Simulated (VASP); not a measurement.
# Be3ZnSe4 in VASP: notebook, part 2 of 2

VASP 6.6.1. Earlier steps stand in the parts before.

## Step 4: Relaxation of cell and atoms, PBE

This run uses another cell than the first one, of 20.45 Å³/atom.

Input file INCAR:

```
PREC = Accurate
ENCUT = 600
EDIFF = 1E-7
ISMEAR = 0
SIGMA = 0.15
LREAL = False
LASPH = True
NELM = 120
ALGO = Normal
ISIF = 3
LWAVE = False
LCHARG = False
GGA = PE
IBRION = 2
NSW = 36
EDIFFG = -0.08
GGA_COMPAT = False
NELMIN = 4
```

Input file KPOINTS:

```
regular mesh
0
Gamma
  2 2 2
```

Input file POSCAR:

```
Be3ZnSe4
1.0
    5.4690882400      0.0000000000      0.0000000000
    0.0000000000      5.4690882400      0.0000000000
    0.0000000000      0.0000000000      5.4690882400
Be Zn Se
3 1 4
Direct
    0.0000000000      0.5000000000      0.0000000000
    0.5000000000      0.0000000000      0.0000000000
    0.0000000000      0.0000000000      0.5000000000
    0.0000000000      0.0000000000      0.0000000000
    0.2564773600      0.7435226400      0.7435226400
    0.2564773600      0.2564773600      0.2564773600
    0.7435226400      0.2564773600      0.7435226400
    0.7435226400      0.7435226400      0.2564773600
```

Started as:

```sh
cat potpaw_PBE.64/Be/POTCAR potpaw_PBE.64/Zn/POTCAR potpaw_PBE.64/Se/POTCAR > POTCAR
mpirun -np 1 vasp_std > vasp.out
```

It took 2.5 min on 1 thread of Intel Xeon 8481C, shared host; peak memory 0.34 GiB.

It converged, with:

* Free energy: -30.8374 eV
* Relaxed volume: 19.20 Å³/atom
* Relaxed cell: a = 5.355 Å, b = 5.355 Å, c = 5.355 Å, α = 90.00°, β = 90.00°, γ = 90.00°
* Space group after relaxing (to 0.1 Å): P-43m (No. 215)
* Energy gained by relaxing: 10.7 meV/atom
* Ionic steps: 5
* Pressure after relaxing: 0.0 GPa
* Band gap on the k mesh: 2.68 eV

The path:
```csv
step,energy change (eV),largest force (eV/Å),pressure (GPa),volume (Å³)
1,0.0000,0.1826,-2.92,163.59
2,-0.0591,0.4283,0.78,154.92
3,-0.0656,0.2745,-0.18,156.92
4,-0.0774,0.1758,-0.11,155.71
5,-0.0853,0.0018,0.03,153.59
```

Final structure:
```cif
data_structure
_symmetry_space_group_name_H-M 'P 1'
_symmetry_Int_Tables_number 1
_cell_length_a 5.3554
_cell_length_b 5.3554
_cell_length_c 5.3554
_cell_angle_alpha 90.000
_cell_angle_beta 90.000
_cell_angle_gamma 90.000
_cell_volume 153.59
loop_
_atom_site_label
_atom_site_type_symbol
_atom_site_fract_x
_atom_site_fract_y
_atom_site_fract_z
_atom_site_occupancy
Be1 Be 0.00000 0.50000 0.00000 1
Be2 Be 0.50000 0.00000 0.00000 1
Be3 Be 0.00000 0.00000 0.50000 1
Zn1 Zn 0.00000 0.00000 0.00000 1
Se1 Se 0.25928 0.74072 0.74072 1
Se2 Se 0.25928 0.25928 0.25928 1
Se3 Se 0.74072 0.25928 0.74072 1
Se4 Se 0.74072 0.74072 0.25928 1
```

Levels at points of the mesh, in eV from the valence-band top:
```tsv
k point	band 17	band 18	band 19	band 20	band 21	band 22	band 23	band 24	band 25	band 26
(0.00, 0.00, 0.00)	-2.53	-2.53	0.00	0.00	0.00	2.68	2.68	2.68	2.94	3.16
(0.50, 0.00, 0.00)	-2.16	-1.90	-1.90	-0.99	-0.99	3.46	3.91	4.84	4.90	5.33
(0.50, 0.50, 0.00)	-2.19	-1.22	-1.05	-0.88	-0.88	4.28	4.39	4.39	4.92	6.00
(0.50, 0.50, 0.50)	-0.98	-0.98	-0.71	-0.71	-0.71	3.31	3.55	3.55	3.55	5.35
```

Caveat: the k points lie up to 0.59 Å⁻¹ apart in the final cell.

## Step 5: Relaxation of cell and atoms, PBE

This run uses another cell than the first one, of 19.51 Å³/atom.

Input file INCAR:

```
SYSTEM = Be3ZnSe4
  PREC = Accurate
  ENCUT = 600
  EDIFF = 1E-7
  ISMEAR = 0
  SIGMA = 0.15
  LREAL = .False.
  LASPH = .True.
  NELM = 120
  ALGO = Normal
  ISIF = 3
  LWAVE = .False.
  LCHARG = .False.
  GGA = PE
  IBRION = 2
  NSW = 36
  EDIFFG = -0.08
  GGA_COMPAT = .False.
  NELMIN = 4
```

Input file KPOINTS:

```
regular mesh
0
Gamma
  2 2 2
  0 0 0
```

Input file POSCAR:

```
Be3ZnSe4
1.0
    5.3838083500      0.0000000000      0.0000000000
    0.0000000000      5.3838083500      0.0000000000
    0.0000000000      0.0000000000      5.3838083500
Be Zn Se
3 1 4
Direct
    0.0000000000      0.0000000000      0.5000000000
    0.0000000000      0.5000000000      0.0000000000
    0.5000000000      0.0000000000      0.0000000000
    0.5000000000      0.5000000000      0.5000000000
    0.7563347300      0.7563347300      0.2436652700
    0.7563347300      0.2436652700      0.7563347300
    0.2436652700      0.7563347300      0.7563347300
    0.2436652700      0.2436652700      0.2436652700
```

Potentials or basis: VASP PAW PBE potentials, release 64 (Be, Zn, Se).

Started as:

```sh
cat potpaw_PBE.64/Be/POTCAR potpaw_PBE.64/Zn/POTCAR potpaw_PBE.64/Se/POTCAR > POTCAR
mpirun -np 1 vasp_std > vasp.out
```

OUTCAR:

```text
SYSTEM = Be3ZnSe4
   PREC = Accurate
   ENCUT = 600
   EDIFF = 1E-7
   ISMEAR = 0
   LREAL = .False.
   LASPH = .True.
   NELM = 120
   ISIF = 3
   GGA = PE
   IBRION = 2
   NSW = 36
   EDIFFG = -0.08
   NELMIN = 4

 ion  position               nearest neighbor table
   1  0.000  0.000  0.500-   5 2.31   6 2.31   7 2.31   8 2.31
   2  0.000  0.500  0.000-   5 2.31   6 2.31   7 2.31   8 2.31
   3  0.500  0.000  0.000-   5 2.31   6 2.31   7 2.31   8 2.31
   4  0.500  0.500  0.500-   5 2.39   6 2.39   7 2.39   8 2.39
   5  0.756  0.756  0.244-   1 2.31   2 2.31   3 2.31   4 2.39
   6  0.756  0.244  0.756-   1 2.31   2 2.31   3 2.31   4 2.39
   7  0.244  0.756  0.756-   1 2.31   2 2.31   3 2.31   4 2.39
   8  0.244  0.244  0.244-   1 2.31   2 2.31   3 2.31   4 2.39

  LATTYP: Found a simple cubic cell.
 ALAT       =     5.3838083500

  Lattice vectors:

 A1 = (   5.3838083500,   0.0000000000,   0.0000000000)
 A2 = (   0.0000000000,   5.3838083500,   0.0000000000)
 A3 = (   0.0000000000,   0.0000000000,   5.3838083500)

Analysis of symmetry for initial positions (statically):
=====================================================================
 Subroutine PRICEL returns:
 Original cell was already a primitive cell.

 Routine SETGRP: Setting up the symmetry group for a
 simple cubic supercell.

 Subroutine GETGRP returns: Found 24 space group operations
 (whereof 24 operations were pure point group operations)
 out of a pool of 48 trial point group operations.

The static configuration has the point symmetry T_d .

Analysis of symmetry for dynamics (positions and initial velocities):
=====================================================================
 Subroutine PRICEL returns:
 Original cell was already a primitive cell.

 Routine SETGRP: Setting up the symmetry group for a
 simple cubic supercell.

 Subroutine GETGRP returns: Found 24 space group operations
 (whereof 24 operations were pure point group operations)
 out of a pool of 48 trial point group operations.

The dynamic configuration has the point symmetry T_d .

 Subroutine INISYM returns: Found 24 space group operations
 (whereof 24 operations are pure point group operations),
 and found     1 'primitive' translations

----------------------------------------------------------------------------------------

                                     Primitive cell

  volume of cell :     156.0518

  direct lattice vectors                    reciprocal lattice vectors
     5.383808350  0.000000000  0.000000000     0.185742124  0.000000000  0.000000000
     0.000000000  5.383808350  0.000000000     0.000000000  0.185742124  0.000000000
     0.000000000  0.000000000  5.383808350     0.000000000  0.000000000  0.185742124

  length of vectors
     5.383808350  5.383808350  5.383808350     0.185742124  0.185742124  0.185742124

  position of ions in fractional coordinates (direct lattice)
     0.000000000  0.000000000  0.500000000
     0.000000000  0.500000000  0.000000000
     0.500000000  0.000000000  0.000000000
     0.500000000  0.500000000  0.500000000
     0.756334730  0.756334730  0.243665270
     0.756334730  0.243665270  0.756334730
     0.243665270  0.756334730  0.756334730
     0.243665270  0.243665270  0.243665270

  ion indices of the primitive-cell ions
   primitive index   ion index
                 1           1
                 2           2
                 3           3
                 4           4
                 5           5
                 6           6
                 7           7
                 8           8

----------------------------------------------------------------------------------------

 KPOINTS: regular mesh

Automatic generation of k-mesh.
 Grid dimensions read from file:
 generate k-points for:    2    2    2

 Generating k-lattice:

  Cartesian coordinates                     Fractional coordinates (reciprocal lattice)
     0.092871062  0.000000000  0.000000000     0.500000000  0.000000000  0.000000000
     0.000000000  0.092871062  0.000000000     0.000000000  0.500000000  0.000000000
     0.000000000  0.000000000  0.092871062     0.000000000  0.000000000  0.500000000

  Length of vectors
     0.092871062  0.092871062  0.092871062

  Shift w.r.t. Gamma in fractional coordinates (k-lattice)
     0.000000000  0.000000000  0.000000000

 Subroutine IBZKPT returns following result:
 ===========================================

 Found      4 irreducible k-points:

 Following reciprocal coordinates:
            Coordinates               Weight
  0.000000  0.000000  0.000000      1.000000
  0.500000  0.000000  0.000000      3.000000
  0.500000  0.500000  0.000000      3.000000
  0.500000  0.500000  0.500000      1.000000
   k-points           NKPTS =      4   k-points in BZ     NKDIM =      4   number of bands    NBANDS=     26
   number of dos      NEDOS =    301   number of ions     NIONS =      8
   total plane-waves  NPLWV = 110592
   dimension x,y,z NGX =    48 NGY =   48 NGZ =   48
   dimension x,y,z NGXF=    96 NGYF=   96 NGZF=   96
   ions per type =               3   1   4
   NGX,Y,Z   is equivalent  to a cutoff of  14.82, 14.82, 14.82 a.u.
   NGXF,Y,Z  is equivalent  to a cutoff of  29.64, 29.64, 29.64 a.u.
 SYSTEM =  Be3ZnSe4
   PREC   = accura    normal or accurate (medium, high low for compatibility)
   ISTART =      0    job   : 0-new  1-cont  2-samecut
   ICHARG =      2    charge: 1-file 2-atom 10-const
   ISPIN  =      1    spin polarized calculation?
   LNONCOLLINEAR =      F non collinear calculations
   LSORBIT =      F    spin-orbit coupling
   LASPH  =      T    aspherical Exc in radial PAW
   ENCUT  =  600.0 eV  44.10 Ry    6.64 a.u.  10.75 10.75 10.75*2*pi/ulx,y,z
   NELM   =    120;   NELMIN=  4; NELMDL= -5     # of ELM steps
   EDIFF  = 0.1E-06   stopping-criterion for ELM
   LREAL  =      F    real-space projection
   EDIFFG = -.8E-01   stopping-criterion for IOM
   NSW    =     36    number of steps for IOM
   IBRION =      2    ionic relax: 0-MD 1-quasi-New 2-CG
   NFREE  =      1    steps in history (QN), initial steepest desc. (CG)
   ISIF   =      3    stress and relaxation
   ISYM   =      2    0-nonsym 1-usesym 2-fastsym
   POTIM  = 0.5000    time-step for ionic-motion
   TEBEG  =    0.0;   TEEND  =   0.0 temperature during run
   PSTRESS=    0.0 pullay stress
   NELECT =      42.0000    total number of electrons
   NUPDOWN=      -1.0000    fix difference up-down
   EMIN   =  10.00;   EMAX   =-10.00  energy-range for DOS
   EFERMI =   0.00;   METHOD = LEGACY
   ISMEAR =     0;   SIGMA  =   0.15  broadening in eV -4-tet -1-fermi 0-gaus
   EFERMI_NEDOS =   21; number of points for ismear=-14 and -15
   IALGO  =     38    algorithm
   IMIX   =      4    mixing-type and parameters
     AMIX     =   0.40;   BMIX     =  1.00
     AMIX_MAG =   1.60;   BMIX_MAG =  1.00
  volume/ion in A,a.u.               =      19.51       131.64
  Fermi-wavevector in a.u.,A,eV,Ry     =   1.056984  1.997410 15.200630  1.117215
  Thomas-Fermi vector in A             =   2.192240
   LORBIT       =      0    0 simple, 1 ext, 2 COOP (PROOUT), +10 PAW based schemes
   GGA     = PE    functional components
   LHFCALC =     F    Hartree Fock is set to
   AEXX    =    0.0000 exact exchange contribution
   IVDW    =     0    specifies the selected vdW correction
   LEPSILON=     F    determine dielectric tensor
   LRPA    =     F    only Hartree local field effects (RPA)
 conjugate gradient relaxation of ions
 non-spin polarized calculation
 Gauss-broadening in eV      SIGMA  =   0.15
  energy-cutoff  :      600.00
  volume of cell :      156.05
 maximum number of plane-waves:      5248
 NGX is ok and might be reduce to    48

--------------------------------------- Ionic step        1  -------------------------------------------

 number of electron      42.0000001 magnetization

 Free energy of the ion-electron system (eV)
  ---------------------------------------------------
  ext. energy  EPLUGINS =         0.00000000
  ---------------------------------------------------
  free energy    TOTEN  =       -32.00858881 eV

  energy without entropy =      -32.00858881  energy(sigma->0) =      -32.00858881

------------------------ aborting loop because EDIFF is reached ----------------------------------------

  FORCE on cell =-STRESS in cart. coord.  units (eV):
  Direction    XX          YY          ZZ          XY          YZ          ZX
  --------------------------------------------------------------------------------------
  -------------------------------------------------------------------------------------
  Total       -1.3777900     -1.3777900     -1.3777900      0.0000000      0.0000000      0.0000000
  in kB      -14.1457132    -14.1457132    -14.1457132      0.0000000      0.0000000      0.0000000
  external PRESSURE =     -14.1457132 kB  Pullay stress =       0.0000000 kB
[... 111 lines left out ...]
  energy  without entropy=      -32.1251583952  energy(sigma->0) =      -32.12515840

--------------------------------------- Ionic step        4  -------------------------------------------

 number of electron      42.0000014 magnetization

 Free energy of the ion-electron system (eV)
  ---------------------------------------------------
  ext. energy  EPLUGINS =         0.00000000
  ---------------------------------------------------
  free energy    TOTEN  =       -32.12809327 eV

  energy without entropy =      -32.12809327  energy(sigma->0) =      -32.12809327

 E-fermi :   3.3459     XC(G=0):  -9.2772

 val. band max:        2.6176929009   @ k =   0.0000   0.0000   0.0000
 cond. band min:       5.3666255755   @ k =   0.0000   0.0000   0.0000
 fundamental gap:      2.7489326746
 Fermi energy:         3.3458927171

 k-point     1 :       0.0000    0.0000    0.0000
  band No.  band energies     occupation
      1     -10.8584      2.00000
      2      -9.3541      2.00000
      3      -9.3541      2.00000
      4      -9.3541      2.00000
      5      -3.6072      2.00000
      6      -3.6072      2.00000
[... 140 lines left out ...]
  FREE ENERGIE OF THE ION-ELECTRON SYSTEM (eV)
  ---------------------------------------------------
  free  energy   TOTEN  =       -32.1280932689 eV

  energy  without entropy=      -32.1280932689  energy(sigma->0) =      -32.12809327

 reached required accuracy - stopping structural energy minimisation
```

Wall time 2 min (1 thread of Intel Xeon (Emerald Rapids), shared host); peak memory 0.35 GiB.

Results:

- Free energy: -32.1281 eV
- Relaxed volume: 19.01 Å³/atom
- Relaxed cell: a = 5.338 Å, b = 5.338 Å, c = 5.338 Å, α = 90.00°, β = 90.00°, γ = 90.00°
- Space group after relaxing (to 0.1 Å): P-43m (No. 215)
- Energy gained by relaxing: 14.9 meV/atom
- Ionic steps: 4
- Pressure after relaxing: -0.1 GPa
- Largest force after relaxing: 0.020 eV/Å
- Band gap on the k mesh: 2.75 eV

Forces on the atoms (eV/Å):
```
Be   0.000  0.000  0.000
Be   0.000  0.000  0.000
Be   0.000  0.000  0.000
Zn   0.000  0.000  0.000
Se  -0.012 -0.012  0.012
Se  -0.012  0.012 -0.012
Se   0.012 -0.012 -0.012
Se   0.012  0.012  0.012
```

Step by step:
```tsv
step	energy change (eV)	largest force (eV/Å)	pressure (GPa)	volume (Å³)
1	0.0000	0.8146	-1.41	156.05
2	-0.1064	0.3055	-0.05	152.19
3	-0.1166	0.0837	0.60	150.59
4	-0.1195	0.0200	-0.13	152.07
```

Final structure:
```xyz
8
Lattice="5.3376 0.0000 0.0000 0.0000 5.3376 0.0000 0.0000 0.0000 5.3376" Properties=species:S:1:pos:R:3 pbc="T T T"
Be    5.3376    0.0000    2.6688
Be    5.3376    2.6688    0.0000
Be    2.6688    0.0000    0.0000
Zn    2.6688    2.6688    2.6688
Se    4.0728    4.0728    1.2648
Se    4.0728    1.2648    4.0728
Se    1.2648    4.0728    4.0728
Se    1.2648    1.2648    1.2648
```

Caveat: the k points lie up to 0.59 Å⁻¹ apart in the final cell.

## Step 6: The runs side by side

| task | cell | k mesh | gap on the mesh (eV) | pressure (GPa) | relaxed volume (Å³/atom) | largest force (eV/Å) |
| --- | --- | --- | --- | --- | --- | --- |
| single point | a = 5.321 Å, angles 90.1°, 8 atoms, atomic positions A | 3 × 3 × 3 | 2.73 | 0.2 | - | 0.01 |
| relaxation of cell and atoms | relaxed from a = 5.220 Å, 8 atoms, atomic positions B | 3 × 3 × 3 | 2.75 | 0.0 | 18.88 | 0.01 |
| relaxation of cell and atoms | relaxed from a = 5.469 Å, 8 atoms, atomic positions C | 2 × 2 × 2 | 2.68 | 0.0 | 19.20 | - |
| relaxation of cell and atoms | relaxed from a = 5.384 Å, 8 atoms, atomic positions D | 2 × 2 × 2 | 2.75 | -0.1 | 19.01 | 0.02 |

Alike in all rows: level PBE; potentials or basis VASP PAW PBE potentials, release 64 (Be, Zn, Se); no spin polarisation; cutoff (eV) 600; smearing gaussian 0.15 eV.

Caveats: some runs use coarse meshes; an odd mesh through Γ misses points on the zone boundary, where band edges can lie (at least some runs).

Absolute energies hang on the potentials; compare differences alone.
